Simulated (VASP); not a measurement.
# MnO (Fm-3m) in VASP: single point with LDA

Aim: the single point of MnO with LDA.

All numbers are computed with VASP 6.6.1; they aren't measurements. Logs are shortened: lines on timing, memory, paths and dates and some standing lists are left out, and cuts for length are marked.

### Step 1. The cell of the first run

Symmetry: Fm-3m, No. 225, cubic system. The conventional cell has a = 4.442 Å, b = 4.442 Å, c = 4.442 Å, α = 90.00°, β = 90.00°, γ = 90.00°. Mn (site symmetry m-3m) has 6 O at 2.22 Å within 2.9 Å. O (site symmetry m-3m) has 6 Mn at 2.22 Å within 2.9 Å.

### Step 2. Single point, LDA, collinear spin, ferromagnetic start

INCAR

```
SYSTEM = MnO
  ALGO = Normal
  EDIFF = 1E-6
  ENCUT = 600
  GGA = CA
  GGA_COMPAT = .FALSE.
  ISIF = 2
  ISMEAR = -1
  ISPIN = 2
  LASPH = .TRUE.
  LCHARG = .FALSE.
  LMAXMIX = 4
  LORBIT = 11
  LREAL = .FALSE.
  LWAVE = .FALSE.
  MAGMOM = 0.82 0
  NBANDS = 20
  NELM = 200
  NUPDOWN = 0.82
  PREC = Accurate
  SIGMA = 0.05
```

KPOINTS

```
k-points
0
G
  7 7 7
  0 0 0
```

POSCAR

```
MnO
1.0
    0.0000000000      2.2210000000      2.2210000000
    2.2210000000      0.0000000000      2.2210000000
    2.2210000000      2.2210000000      0.0000000000
Mn O
1 1
Direct
    0.0000000000      0.0000000000      0.0000000000
    0.5000000000      0.5000000000      0.5000000000
```

Potentials or basis: VASP PAW LDA potentials, release 64 (Mn_pv, O).

Started as:

```bash
$ cat potpaw_LDA.64/Mn_pv/POTCAR potpaw_LDA.64/O/POTCAR > POTCAR
$ mpirun -np 1 vasp_std > vasp.out
```

OUTCAR:

```text
SYSTEM = MnO
   EDIFF = 1E-6
   ENCUT = 600
   GGA = CA
   ISIF = 2
   ISMEAR = -1
   ISPIN = 2
   LASPH = .TRUE.
   LORBIT = 11
   LREAL = .FALSE.
   NELM = 200
   NUPDOWN = 0.82
   PREC = Accurate

 ion  position               nearest neighbor table
   1  0.000  0.000  0.000-   2 2.22   2 2.22   2 2.22   2 2.22   2 2.22   2 2.22
   2  0.500  0.500  0.500-   1 2.22   1 2.22   1 2.22   1 2.22   1 2.22   1 2.22

  LATTYP: Found a face centered cubic cell.
 ALAT       =     4.4420000000

  Lattice vectors:

 A1 = (   0.0000000000,   2.2210000000,   2.2210000000)
 A2 = (   2.2210000000,   0.0000000000,   2.2210000000)
 A3 = (   2.2210000000,   2.2210000000,   0.0000000000)

Analysis of symmetry for initial positions (statically):
=====================================================================
 Subroutine PRICEL returns:
 Original cell was already a primitive cell.

 Routine SETGRP: Setting up the symmetry group for a
 face centered cubic supercell.

 Subroutine GETGRP returns: Found 48 space group operations
 (whereof 48 operations were pure point group operations)
 out of a pool of 48 trial point group operations.

The static configuration has the point symmetry O_h .

Analysis of symmetry for dynamics (positions and initial velocities):
=====================================================================
 Subroutine PRICEL returns:
 Original cell was already a primitive cell.

 Routine SETGRP: Setting up the symmetry group for a
 face centered cubic supercell.

 Subroutine GETGRP returns: Found 48 space group operations
 (whereof 48 operations were pure point group operations)
 out of a pool of 48 trial point group operations.

The dynamic configuration has the point symmetry O_h .

Analysis of structural, dynamic, and magnetic symmetry:
=====================================================================
 Subroutine PRICEL returns:
 Original cell was already a primitive cell.

 Routine SETGRP: Setting up the symmetry group for a
 face centered cubic supercell.

 Subroutine GETGRP returns: Found 48 space group operations
 (whereof 48 operations were pure point group operations)
 out of a pool of 48 trial point group operations.

The overall configuration has the point symmetry O_h .

 Subroutine INISYM returns: Found 48 space group operations
 (whereof 48 operations are pure point group operations),
 and found     1 'primitive' translations

----------------------------------------------------------------------------------------

                                     Primitive cell

  volume of cell :      21.9117

  direct lattice vectors                    reciprocal lattice vectors
     0.000000000  2.221000000  2.221000000    -0.225123818  0.225123818  0.225123818
     2.221000000  0.000000000  2.221000000     0.225123818 -0.225123818  0.225123818
     2.221000000  2.221000000  0.000000000     0.225123818  0.225123818 -0.225123818

  length of vectors
     3.140968322  3.140968322  3.140968322     0.389925891  0.389925891  0.389925891

  position of ions in fractional coordinates (direct lattice)
     0.000000000  0.000000000  0.000000000
     0.500000000  0.500000000  0.500000000

  ion indices of the primitive-cell ions
   primitive index   ion index
                 1           1
                 2           2

----------------------------------------------------------------------------------------

 KPOINTS: k-points

Automatic generation of k-mesh.
 Grid dimensions read from file:
 generate k-points for:    7    7    7

 Generating k-lattice:

  Cartesian coordinates                     Fractional coordinates (reciprocal lattice)
    -0.032160545  0.032160545  0.032160545     0.142857143  0.000000000  0.000000000
     0.032160545 -0.032160545  0.032160545     0.000000000  0.142857143  0.000000000
     0.032160545  0.032160545 -0.032160545     0.000000000  0.000000000  0.142857143

  Length of vectors
     0.055703699  0.055703699  0.055703699

  Shift w.r.t. Gamma in fractional coordinates (k-lattice)
     0.000000000  0.000000000  0.000000000

 Subroutine IBZKPT returns following result:
 ===========================================

 Found     20 irreducible k-points:

 Following reciprocal coordinates:
            Coordinates               Weight
  0.000000  0.000000  0.000000      1.000000
  0.142857  0.000000  0.000000      8.000000
  0.285714  0.000000  0.000000      8.000000
  0.428571  0.000000  0.000000      8.000000
  0.142857  0.142857  0.000000      6.000000
  0.285714  0.142857  0.000000     24.000000
[... 12 lines left out ...]
 -0.428571  0.428571  0.142857     24.000000
 -0.285714  0.428571  0.142857     24.000000
   k-points           NKPTS =     20   k-points in BZ     NKDIM =     20   number of bands    NBANDS=     20
   number of dos      NEDOS =    301   number of ions     NIONS =      2
   total plane-waves  NPLWV =  21952
   dimension x,y,z NGX =    28 NGY =   28 NGZ =   28
   dimension x,y,z NGXF=    56 NGYF=   56 NGZF=   56
   ions per type =               1   1
   NGX,Y,Z   is equivalent  to a cutoff of  14.82, 14.82, 14.82 a.u.
   NGXF,Y,Z  is equivalent  to a cutoff of  29.64, 29.64, 29.64 a.u.
 SYSTEM =  MnO
   PREC   = accura    normal or accurate (medium, high low for compatibility)
   ISTART =      0    job   : 0-new  1-cont  2-samecut
   ICHARG =      2    charge: 1-file 2-atom 10-const
   ISPIN  =      2    spin polarized calculation?
   LNONCOLLINEAR =      F non collinear calculations
   LSORBIT =      F    spin-orbit coupling
   LASPH  =      T    aspherical Exc in radial PAW
   ENCUT  =  600.0 eV  44.10 Ry    6.64 a.u.   6.27  6.27  6.27*2*pi/ulx,y,z
   NELM   =    200;   NELMIN=  2; NELMDL= -5     # of ELM steps
   EDIFF  = 0.1E-05   stopping-criterion for ELM
   LREAL  =      F    real-space projection
   EDIFFG = 0.1E-04   stopping-criterion for IOM
   NSW    =      0    number of steps for IOM
   IBRION =     -1    ionic relax: 0-MD 1-quasi-New 2-CG
   NFREE  =      0    steps in history (QN), initial steepest desc. (CG)
   ISIF   =      2    stress and relaxation
   ISYM   =      2    0-nonsym 1-usesym 2-fastsym
   POTIM  = 0.5000    time-step for ionic-motion
   TEBEG  =    0.0;   TEEND  =   0.0 temperature during run
   PSTRESS=    0.0 pullay stress
   NELECT =      19.0000    total number of electrons
   NUPDOWN=       0.8200    fix difference up-down
   EMIN   =  10.00;   EMAX   =-10.00  energy-range for DOS
   EFERMI =   0.00;   METHOD = LEGACY
   ISMEAR =    -1;   SIGMA  =   0.05  broadening in eV -4-tet -1-fermi 0-gaus
   EFERMI_NEDOS =   21; number of points for ismear=-14 and -15
   IALGO  =     38    algorithm
   IMIX   =      4    mixing-type and parameters
     AMIX     =   0.40;   BMIX     =  1.00
     AMIX_MAG =   1.60;   BMIX_MAG =  1.00
  volume/ion in A,a.u.               =      10.96        73.93
  Fermi-wavevector in a.u.,A,eV,Ry     =   1.561112  2.950074 33.158372  2.437072
  Thomas-Fermi vector in A             =   2.664225
   LORBIT       =     11    0 simple, 1 ext, 2 COOP (PROOUT), +10 PAW based schemes
   GGA     = CA    functional components
   LHFCALC =     F    Hartree Fock is set to
   AEXX    =    0.0000 exact exchange contribution
   IVDW    =     0    specifies the selected vdW correction
   LEPSILON=     F    determine dielectric tensor
   LRPA    =     F    only Hartree local field effects (RPA)
 spin polarized calculation
  energy-cutoff  :      600.00
  volume of cell :       21.91
 maximum number of plane-waves:       748
 NGX is ok and might be reduce to    28

 number of electron      18.9999997 magnetization       0.8199999

 Free energy of the ion-electron system (eV)
  ---------------------------------------------------
  ext. energy  EPLUGINS =         0.00000000
  ---------------------------------------------------
  free energy    TOTEN  =       -16.01798624 eV

  energy without entropy =      -15.95680307  energy(sigma->0) =      -15.98739465

 E-fermi :   7.0297     XC(G=0): -12.4997

 val. band max:        6.9798457708   @ k =   0.4286   0.2857   0.0000
 cond. band min:       6.5414710316   @ k =  -0.2857   0.4286   0.1429
 fundamental gap:     -0.4383747392
 Fermi energy:         6.5091326232

 spin component 1

 k-point     1 :       0.0000    0.0000    0.0000
  band No.  band energies     occupation
      1     -41.3156      1.00000
      2     -41.3156      1.00000
      3     -41.3156      1.00000
      4     -13.1441      1.00000
      5       2.9970      1.00000
      6       2.9970      1.00000
[... 12 lines left out ...]
     19      27.4743      0.00000
     20      27.4743      0.00000

 k-point     2 :       0.1429    0.0000    0.0000
  band No.  band energies     occupation
      1     -41.3291      1.00000
      2     -41.3173      1.00000
      3     -41.3173      1.00000
      4     -12.9785      1.00000
      5       1.8685      1.00000
      6       2.4924      1.00000
[... 12 lines left out ...]
     19      26.5805      0.00000
     20      29.4773      0.00000

 k-point     3 :       0.2857    0.0000    0.0000
  band No.  band energies     occupation
      1     -41.3595      1.00000
      2     -41.3211      1.00000
      3     -41.3211      1.00000
      4     -12.5811      1.00000
      5       0.1758      1.00000
      6       1.7239      1.00000
[... 12 lines left out ...]
     19      27.2677      0.00000
     20      31.5590      0.00000

 k-point     4 :       0.4286    0.0000    0.0000
  band No.  band energies     occupation
      1     -41.3837      1.00000
      2     -41.3241      1.00000
      3     -41.3241      1.00000
      4     -12.2311      1.00000
      5      -0.9058      1.00000
      6       1.2630      1.00000
[... 334 lines left out ...]
     19      31.6722      0.00000
     20      33.0653      0.00000

 k-point    19 :      -0.4286    0.4286    0.1429
  band No.  band energies     occupation
      1     -41.3717      1.00000
      2     -41.3474      1.00000
      3     -41.3399      1.00000
      4     -12.1874      1.00000
      5       0.1156      1.00000
      6       1.3563      1.00000
[... 12 lines left out ...]
     19      32.7857      0.00000
     20      34.7841      0.00000

 k-point    20 :      -0.2857    0.4286    0.1429
  band No.  band energies     occupation
      1     -41.3632      1.00000
      2     -41.3600      1.00000
      3     -41.3385      1.00000
      4     -12.1340      1.00000
      5       0.4664      1.00000
      6       0.5387      1.00000
[... 12 lines left out ...]
     19      33.4332      0.00000
     20      33.9112      0.00000
 Fermi energy:         7.0296556710

 spin component 2

 k-point     1 :       0.0000    0.0000    0.0000
  band No.  band energies     occupation
      1     -40.5316      1.00000
      2     -40.5316      1.00000
      3     -40.5316      1.00000
      4     -13.1274      1.00000
      5       3.0038      1.00000
      6       3.0038      1.00000
[... 12 lines left out ...]
     19      27.7673      0.00000
     20      27.7673      0.00000

 k-point     2 :       0.1429    0.0000    0.0000
  band No.  band energies     occupation
      1     -40.5459      1.00000
      2     -40.5334      1.00000
      3     -40.5334      1.00000
      4     -12.9628      1.00000
      5       1.9297      1.00000
      6       2.5472      1.00000
[... 12 lines left out ...]
     19      26.8272      0.00000
     20      29.7487      0.00000

 k-point     3 :       0.2857    0.0000    0.0000
  band No.  band energies     occupation
      1     -40.5778      1.00000
      2     -40.5373      1.00000
      3     -40.5373      1.00000
      4     -12.5683      1.00000
      5       0.2681      1.00000
      6       1.8149      1.00000
[... 12 lines left out ...]
     19      27.4908      0.00000
     20      31.7247      0.00000

 k-point     4 :       0.4286    0.0000    0.0000
  band No.  band energies     occupation
      1     -40.6032      1.00000
      2     -40.5405      1.00000
      3     -40.5405      1.00000
      4     -12.2214      1.00000
      5      -0.8025      1.00000
      6       1.3657      1.00000
[... 337 lines left out ...]
 k-point    19 :      -0.4286    0.4286    0.1429
  band No.  band energies     occupation
      1     -40.5903      1.00000
      2     -40.5649      1.00000
      3     -40.5570      1.00000
      4     -12.1795      1.00000
      5       0.1788      1.00000
      6       1.4331      1.00000
[... 12 lines left out ...]
     19      32.9262      0.00000
     20      34.8405      0.00000

 k-point    20 :      -0.2857    0.4286    0.1429
  band No.  band energies     occupation
      1     -40.5814      1.00000
      2     -40.5781      1.00000
      3     -40.5556      1.00000
      4     -12.1264      1.00000
      5       0.5482      1.00000
      6       0.6095      1.00000
[... 12 lines left out ...]
     19      33.5763      0.00000
     20      33.9965      0.00000

------------------------ aborting loop because EDIFF is reached ----------------------------------------

  FORCE on cell =-STRESS in cart. coord.  units (eV):
  Direction    XX          YY          ZZ          XY          YZ          ZX
  --------------------------------------------------------------------------------------
  -------------------------------------------------------------------------------------
  Total       -6.1870373     -6.1870373     -6.1870373      0.0000000      0.0000000     -0.0000000
  in kB     -452.3948453   -452.3948453   -452.3948453      0.0000000      0.0000000     -0.0000000
  external PRESSURE =    -452.3948453 kB  Pullay stress =       0.0000000 kB

 VOLUME and BASIS-vectors are now :
 -----------------------------------------------------------------------------
  energy-cutoff  :      600.00
  volume of cell :       21.91
      direct lattice vectors                 reciprocal lattice vectors
     0.000000000  2.221000000  2.221000000    -0.225123818  0.225123818  0.225123818
     2.221000000  0.000000000  2.221000000     0.225123818 -0.225123818  0.225123818
     2.221000000  2.221000000  0.000000000     0.225123818  0.225123818 -0.225123818

 POSITION                                       TOTAL-FORCE (eV/Angst)
 -----------------------------------------------------------------------------------
      0.00000      0.00000      0.00000        -0.000000     -0.000000     -0.000000
      2.22100      2.22100      2.22100         0.000000      0.000000      0.000000
 -----------------------------------------------------------------------------------
    total drift:                                0.000000      0.000000      0.000000

  FREE ENERGIE OF THE ION-ELECTRON SYSTEM (eV)
  ---------------------------------------------------
  free  energy   TOTEN  =       -16.0179862376 eV

  energy  without entropy=      -15.9568030698  energy(sigma->0) =      -15.98739465

 total charge

# of ion       s       p       d       tot
------------------------------------------
    1        0.187   6.152   5.083  11.422
    2        1.538   3.326   0.000   4.864
--------------------------------------------------
tot          1.724   9.478   5.083  16.285

 magnetization (x)

# of ion       s       p       d       tot
------------------------------------------
    1        0.002  -0.000   0.804   0.805
    2       -0.005   0.006   0.000   0.001
--------------------------------------------------
tot         -0.004   0.006   0.804   0.806
```

Wall time 24 s (1 thread of Intel Xeon 8481C, shared host); peak memory 0.16 GiB.

What came out:

```yaml
Free_energy: -16.0180 eV
Pressure: -45.2 GPa
Net_moment: 0.82 μB per cell
Site_moments: Mn +0.81; O +0.00 μB
Valence_electrons_inside_the_program's_atomic_spheres: Mn 11.42; O 4.86
```

Caveat: the cell stands under tension; the total moment is fixed, so each spin has its own Fermi level and the state may be an excited one; a cell with one magnetic atom can't hold antiferromagnetic order, which such compounds often take.
